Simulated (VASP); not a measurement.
Input of a VASP 6.6.1 run:

INCAR

```
  PREC = Accurate
  ENCUT = 1130
  EDIFF = 1E-6
  ISMEAR = -1
  SIGMA = 0.1
  LREAL = False
  LASPH = True
  NELM = 120
  ALGO = Normal
  ISIF = 2
  LWAVE = False
  LCHARG = True
  GGA = PE
  LELF = True
  LVHAR = True
  NBANDS = 10
  GGA_COMPAT = False
```

File KPOINTS:

```
regular mesh
0
Gamma
  12 12 12
```

Contents of POSCAR:

```
Na
1.0
   -2.1000000000      2.1000000000      2.1000000000
    2.1000000000     -2.1000000000      2.1000000000
    2.1000000000      2.1000000000     -2.1000000000
Na
1
Direct
    0.0000000000      0.0000000000      0.0000000000
```

Potentials or basis: VASP PAW PBE potentials, release 64 (Na_sv).

Run with:

```sh
$ cat potpaw_PBE.64/Na_sv/POTCAR > POTCAR
$ mpirun -np 1 vasp_std > vasp.out
```

(1) Estimate the band gap on the k mesh.

(2) Predict the pressure.

Answers

(1) zero (an odd number of electrons rules out a gap without spin polarisation).

(2) -0.3 GPa.

Cost: the PBE single point behind this took 49 s (wall time) on one MPI rank of Intel Xeon Platinum 8488C (Sapphire Rapids). The host was shared, so the time is rough.
